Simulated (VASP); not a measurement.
# MgS (Immm) in VASP: a series of runs

Runs on MgS. Level: PBEsol. Tasks: single point, relaxation of the atoms.

All numbers are computed with VASP 6.6.1; they aren't measurements. Logs are shortened: lines on timing, memory, paths and dates and some standing lists are left out, and cuts for length are marked.

### Step 1. The cell of the first run

The structure is orthorhombic, space group Immm (No. 71). Conventional cell: a = 3.628 Å, b = 3.674 Å, c = 5.195 Å, α = 90.00°, β = 90.00°, γ = 90.00°. Mg (site symmetry mmm) has 6 S at 2.58 to 2.60 Å within 3.4 Å. Within 3.4 Å of S (site symmetry mmm) lie 6 Mg at 2.58 to 2.60 Å.

### Step 2. Single point, PBEsol (strained cell)

Contents of INCAR:

```
  PREC = Accurate
  ENCUT = 600
  EDIFF = 1E-6
  ISMEAR = 0
  SIGMA = 0.02
  LREAL = False
  LASPH = True
  NELM = 120
  ALGO = Normal
  ISIF = 2
  LWAVE = False
  LCHARG = False
  GGA = PS
  NBANDS = 11
  GGA_COMPAT = False
```

Contents of KPOINTS:

```
Automatic mesh
0
Gamma
  6 6 6
```

Contents of POSCAR:

```
MgS
1.0
   -0.0161950627      2.5814930022      2.5976880650
    2.5814930022     -0.0161950627      2.5976880650
    2.5652979395      2.5652979395      0.0000000000
Mg S
1 1
Direct
    0.0000000000      0.0000000000      0.0000000000
    0.5000000000      0.5000000000      0.5000000000
```

Potentials or basis: VASP PAW PBE potentials, release 64 (Mg, S).

Command:

```sh
$ cat potpaw_PBE.64/Mg/POTCAR potpaw_PBE.64/S/POTCAR > POTCAR
$ mpirun -np 1 vasp_std > vasp.out
```

OUTCAR:

```text
PREC = Accurate
   ENCUT = 600
   EDIFF = 1E-6
   ISMEAR = 0
   LREAL = False
   LASPH = True
   NELM = 120
   ISIF = 2
   GGA = PS

 ion  position               nearest neighbor table
   1  0.000  0.000  0.000-   2 2.58   2 2.58   2 2.58   2 2.58   2 2.60   2 2.60
   2  0.500  0.500  0.500-   1 2.58   1 2.58   1 2.58   1 2.58   1 2.60   1 2.60

  LATTYP: Found a body centered orthorhombic cell.
 ALAT       =     3.6278791376
 B/A-ratio  =     1.0126262626
 C/A-ratio  =     1.4320697942

  Lattice vectors:

 A1 = (   0.0161950627,  -2.5814930022,  -2.5976880650)
 A2 = (  -0.0161950627,   2.5814930022,  -2.5976880650)
 A3 = (   2.5814930022,  -0.0161950627,   2.5976880650)

Analysis of symmetry for initial positions (statically):
=====================================================================
 Subroutine PRICEL returns:
 Original cell was already a primitive cell.

 Routine SETGRP: Setting up the symmetry group for a
 body centered orthorhombic supercell.

 Subroutine GETGRP returns: Found  8 space group operations
 (whereof  8 operations were pure point group operations)
 out of a pool of  8 trial point group operations.

The static configuration has the point symmetry D_2h.

Analysis of symmetry for dynamics (positions and initial velocities):
=====================================================================
 Subroutine PRICEL returns:
 Original cell was already a primitive cell.

 Routine SETGRP: Setting up the symmetry group for a
 body centered orthorhombic supercell.

 Subroutine GETGRP returns: Found  8 space group operations
 (whereof  8 operations were pure point group operations)
 out of a pool of  8 trial point group operations.

The dynamic configuration has the point symmetry D_2h.

 Subroutine INISYM returns: Found  8 space group operations
 (whereof  8 operations are pure point group operations),
 and found     1 'primitive' translations

----------------------------------------------------------------------------------------

                                     Primitive cell

  volume of cell :      34.6212

  direct lattice vectors                    reciprocal lattice vectors
    -0.016195063  2.581493002  2.597688065    -0.192478846  0.192478846  0.192478846
     2.581493002 -0.016195063  2.597688065     0.192478846 -0.192478846  0.192478846
     2.565297940  2.565297940  0.000000000     0.194909134  0.194909134 -0.192478846

  length of vectors
     3.662287766  3.662287766  3.627879138     0.333383140  0.333383140  0.336195251

  position of ions in fractional coordinates (direct lattice)
     0.000000000  0.000000000  0.000000000
     0.500000000  0.500000000  0.500000000

  ion indices of the primitive-cell ions
   primitive index   ion index
                 1           1
                 2           2

----------------------------------------------------------------------------------------

 KPOINTS: Automatic mesh

Automatic generation of k-mesh.
 Grid dimensions read from file:
 generate k-points for:    6    6    6

 Generating k-lattice:

  Cartesian coordinates                     Fractional coordinates (reciprocal lattice)
    -0.032079808  0.032079808  0.032079808     0.166666667  0.000000000  0.000000000
     0.032079808 -0.032079808  0.032079808     0.000000000  0.166666667  0.000000000
     0.032484856  0.032484856 -0.032079808    -0.000000000 -0.000000000  0.166666667

  Length of vectors
     0.055563857  0.055563857  0.056032542

  Shift w.r.t. Gamma in fractional coordinates (k-lattice)
     0.000000000  0.000000000  0.000000000

 Subroutine IBZKPT returns following result:
 ===========================================

 Found     46 irreducible k-points:

 Following reciprocal coordinates:
            Coordinates               Weight
  0.000000  0.000000  0.000000      1.000000
  0.166667 -0.000000  0.000000      4.000000
  0.333333 -0.000000  0.000000      4.000000
  0.500000 -0.000000  0.000000      2.000000
  0.166667  0.166667  0.000000      2.000000
  0.333333  0.166667  0.000000      4.000000
[... 16 lines left out ...]
 -0.166667  0.333333  0.166667      4.000000
  0.500000  0.500000  0.166667      4.000000
 [... further k-points ...]
   k-points           NKPTS =     46   k-points in BZ     NKDIM =     46   number of bands    NBANDS=     11
   number of dos      NEDOS =    301   number of ions     NIONS =      2
   total plane-waves  NPLWV =  27000
   dimension x,y,z NGX =    30 NGY =   30 NGZ =   30
   dimension x,y,z NGXF=    60 NGYF=   60 NGZF=   60
   ions per type =               1   1
   NGX,Y,Z   is equivalent  to a cutoff of  13.62, 13.62, 13.75 a.u.
   NGXF,Y,Z  is equivalent  to a cutoff of  27.24, 27.24, 27.49 a.u.
 SYSTEM =  unknown system
   PREC   = accura    normal or accurate (medium, high low for compatibility)
   ISTART =      0    job   : 0-new  1-cont  2-samecut
   ICHARG =      2    charge: 1-file 2-atom 10-const
   ISPIN  =      1    spin polarized calculation?
   LNONCOLLINEAR =      F non collinear calculations
   LSORBIT =      F    spin-orbit coupling
   LASPH  =      T    aspherical Exc in radial PAW
   ENCUT  =  600.0 eV  44.10 Ry    6.64 a.u.   7.31  7.31  7.25*2*pi/ulx,y,z
   NELM   =    120;   NELMIN=  2; NELMDL= -5     # of ELM steps
   EDIFF  = 0.1E-05   stopping-criterion for ELM
   LREAL  =      F    real-space projection
   EDIFFG = 0.1E-04   stopping-criterion for IOM
   NSW    =      0    number of steps for IOM
   IBRION =     -1    ionic relax: 0-MD 1-quasi-New 2-CG
   NFREE  =      0    steps in history (QN), initial steepest desc. (CG)
   ISIF   =      2    stress and relaxation
   ISYM   =      2    0-nonsym 1-usesym 2-fastsym
   POTIM  = 0.5000    time-step for ionic-motion
   TEBEG  =    0.0;   TEEND  =   0.0 temperature during run
   PSTRESS=    0.0 pullay stress
   NELECT =       8.0000    total number of electrons
   NUPDOWN=      -1.0000    fix difference up-down
   EMIN   =  10.00;   EMAX   =-10.00  energy-range for DOS
   EFERMI =   0.00;   METHOD = LEGACY
   ISMEAR =     0;   SIGMA  =   0.02  broadening in eV -4-tet -1-fermi 0-gaus
   EFERMI_NEDOS =   21; number of points for ismear=-14 and -15
   IALGO  =     38    algorithm
   IMIX   =      4    mixing-type and parameters
     AMIX     =   0.40;   BMIX     =  1.00
     AMIX_MAG =   1.60;   BMIX_MAG =  1.00
  volume/ion in A,a.u.               =      17.31       116.82
  Fermi-wavevector in a.u.,A,eV,Ry     =   1.004595  1.898409 13.731143  1.009211
  Thomas-Fermi vector in A             =   2.137221
   LORBIT       =      0    0 simple, 1 ext, 2 COOP (PROOUT), +10 PAW based schemes
   GGA     = PS    functional components
   LHFCALC =     F    Hartree Fock is set to
   AEXX    =    0.0000 exact exchange contribution
   IVDW    =     0    specifies the selected vdW correction
   LEPSILON=     F    determine dielectric tensor
   LRPA    =     F    only Hartree local field effects (RPA)
 non-spin polarized calculation
 Gauss-broadening in eV      SIGMA  =   0.02
  energy-cutoff  :      600.00
  volume of cell :       34.62
 maximum number of plane-waves:      1175
 NGX is ok and might be reduce to    30

 number of electron       8.0000000 magnetization

 Free energy of the ion-electron system (eV)
  ---------------------------------------------------
  ext. energy  EPLUGINS =         0.00000000
  ---------------------------------------------------
  free energy    TOTEN  =        -9.07116764 eV

  energy without entropy =       -9.07116764  energy(sigma->0) =       -9.07116764

 E-fermi :   3.9908     XC(G=0):  -9.9070

 val. band max:        3.8831519229   @ k =   0.0000   0.0000   0.0000
 cond. band min:       6.5586394531   @ k =   0.5000   0.0000   0.5000
 fundamental gap:      2.6754875303
 Fermi energy:         3.9908160051

 k-point     1 :       0.0000    0.0000    0.0000
  band No.  band energies     occupation
      1      -8.9502      2.00000
      2       3.7650      2.00000
      3       3.8498      2.00000
      4       3.8832      2.00000
      5       7.5563      0.00000
      6      11.5875      0.00000
      7      11.6329      0.00000
      8      11.8047      0.00000
      9      14.1160      0.00000
     10      14.2068      0.00000
     11      16.1612      0.00000

 k-point     2 :       0.1667   -0.0000    0.0000
  band No.  band energies     occupation
      1      -8.6790      2.00000
      2       2.1163      2.00000
      3       3.6455      2.00000
      4       3.7098      2.00000
      5       8.6550      0.00000
      6      11.3563      0.00000
      7      11.9108      0.00000
      8      12.0804      0.00000
      9      13.3976      0.00000
     10      13.5266      0.00000
     11      16.2922      0.00000

 k-point     3 :       0.3333   -0.0000    0.0000
  band No.  band energies     occupation
      1      -8.0209      2.00000
      2      -0.1553      2.00000
      3       3.3411      2.00000
      4       3.4100      2.00000
      5       8.5458      0.00000
      6      11.0814      0.00000
      7      11.2301      0.00000
      8      13.2266      0.00000
      9      15.2412      0.00000
     10      15.3735      0.00000
     11      15.3959      0.00000
[... 267 lines left out ...]
 k-point    23 :      -0.1667    0.3333    0.1667
  band No.  band energies     occupation
      1      -7.5632      2.00000
      2       0.0067      2.00000
      3       1.5374      2.00000
      4       2.5683      2.00000
      5       9.1544      0.00000
      6      10.3537      0.00000
      7      11.2273      0.00000
      8      13.7142      0.00000
      9      15.3817      0.00000
     10      18.5547      0.00000
     11      19.1460      0.00000

 k-point    24 :       0.5000    0.5000    0.1667
  band No.  band energies     occupation
      1      -7.3113      2.00000
      2      -0.2103      2.00000
      3       1.4659      2.00000
      4       2.2593      2.00000
      5       7.4278      0.00000
      6       9.4485      0.00000
      7      13.8468      0.00000
      8      14.0956      0.00000
      9      16.7418      0.00000
     10      18.6246      0.00000
     11      19.9475      0.00000

 [... further k-points ...]

------------------------ aborting loop because EDIFF is reached ----------------------------------------

  FORCE on cell =-STRESS in cart. coord.  units (eV):
  Direction    XX          YY          ZZ          XY          YZ          ZX
  --------------------------------------------------------------------------------------
  -------------------------------------------------------------------------------------
  Total        0.1007964      0.1007964     -0.0549904      0.1496892      0.0000000      0.0000000
  in kB        4.6645932      4.6645932     -2.5448106      6.9272250      0.0000000      0.0000000
  external PRESSURE =       2.2614586 kB  Pullay stress =       0.0000000 kB

 VOLUME and BASIS-vectors are now :
 -----------------------------------------------------------------------------
  energy-cutoff  :      600.00
  volume of cell :       34.62
      direct lattice vectors                 reciprocal lattice vectors
    -0.016195063  2.581493002  2.597688065    -0.192478846  0.192478846  0.192478846
     2.581493002 -0.016195063  2.597688065     0.192478846 -0.192478846  0.192478846
     2.565297940  2.565297940  0.000000000     0.194909134  0.194909134 -0.192478846

 POSITION                                       TOTAL-FORCE (eV/Angst)
 -----------------------------------------------------------------------------------
      0.00000      0.00000      0.00000         0.000000     -0.000000      0.000000
      2.56530      2.56530      2.59769        -0.000000      0.000000      0.000000
 -----------------------------------------------------------------------------------
    total drift:                               -0.000000     -0.000000      0.000000

  FREE ENERGIE OF THE ION-ELECTRON SYSTEM (eV)
  ---------------------------------------------------
  free  energy   TOTEN  =        -9.0711676358 eV

  energy  without entropy=       -9.0711676358  energy(sigma->0) =       -9.07116764
```

Wall time 33 s (1 thread of Intel Xeon 8481C, shared host); peak memory 0.17 GiB.

Results:

```
Free energy            : -9.0712 eV
Pressure               : 0.2 GPa
Band gap on the k mesh : 2.68 eV (least direct gap 3.67 eV)
```

Levels at points of the mesh, in eV from the valence-band top:
```csv
k point,band 1,band 2,band 3,band 4,band 5,band 6,band 7,band 8,band 9
"(0.00, 0.00, 0.00)",-12.83,-0.12,-0.03,0.00,3.67,7.70,7.75,7.92,10.23
"(0.50, 0.00, 0.00)",-11.48,-5.06,-0.68,-0.61,4.41,6.77,6.92,10.21,12.00
"(0.50, 0.50, 0.00)",-11.09,-4.41,-1.86,-1.70,2.70,4.16,11.95,12.81,13.39
"(0.00, 0.00, 0.50)",-11.44,-5.02,-0.71,-0.68,4.33,6.74,6.75,10.18,12.03
"(0.50, 0.00, 0.50)",-11.06,-4.40,-1.84,-1.78,2.68,4.13,12.00,12.82,13.28
```

Caveat: the cell differs from its parent crystal (strained cell); the PAW data sets were made with another functional, which shifts forces and pressure a little. A k mesh can miss the band edges.

### Step 3. Single point, PBEsol

Contents of INCAR:

```
SYSTEM = MgS
PREC = Accurate
ENCUT = 600
EDIFF = 1E-6
ISMEAR = 0
SIGMA = 0.01
LREAL = .FALSE.
LASPH = .TRUE.
NELM = 120
ALGO = Normal
ISIF = 2
LWAVE = .FALSE.
LCHARG = .FALSE.
GGA = PS
NBANDS = 11
GGA_COMPAT = .FALSE.
```

Contents of KPOINTS:

```
regular mesh
0
G
  6 6 6
  0 0 0
```

Contents of POSCAR:

```
MgS
1.0
   -0.0159616870      2.5812596265      2.5965822274
    2.5812596265     -0.0159616870      2.5965822274
    2.5652979395      2.5652979395      0.0000000000
Mg S
1 1
Direct
    0.0000000000      0.0000000000      0.0000000000
    0.5000000000      0.5000000000      0.5000000000
```

Potentials or basis: VASP PAW PBE potentials, release 64 (Mg, S).

Command:

```sh
$ cat potpaw_PBE.64/Mg/POTCAR potpaw_PBE.64/S/POTCAR > POTCAR
$ mpirun -np 1 vasp_std > vasp.out
```

Wall time 32 s (1 thread of Intel Xeon 8481C, shared host); peak memory 0.18 GiB.

It converged, with:

| Item | Value |
| --- | --- |
| Free energy | -9.0712 eV |
| Pressure | 0.3 GPa |
| Band gap on the k mesh | 2.68 eV (least direct gap 3.68 eV) |

Stress tensor (GPa, compression positive):
```
 0.50  0.68  0.00
 0.68  0.50  0.00
 0.00  0.00 -0.18
```

Levels at points of the mesh, in eV from the valence-band top:
| k point | band 2 | band 3 | band 4 | band 5 | band 6 | band 7 |
| --- | --- | --- | --- | --- | --- | --- |
| (0.00, 0.00, 0.00) | -0.12 | -0.03 | 0.00 | 3.68 | 7.70 | 7.75 |
| (0.50, 0.00, 0.00) | -5.06 | -0.68 | -0.61 | 4.41 | 6.77 | 6.92 |
| (0.50, 0.50, 0.00) | -4.41 | -1.86 | -1.70 | 2.70 | 4.16 | 11.95 |
| (0.00, 0.00, 0.50) | -5.02 | -0.71 | -0.68 | 4.33 | 6.74 | 6.75 |
| (0.50, 0.00, 0.50) | -4.40 | -1.83 | -1.78 | 2.68 | 4.13 | 12.00 |

Caveat: the PAW data sets were made with another functional, which shifts forces and pressure a little.

(Part 1 of 2 ends here.)
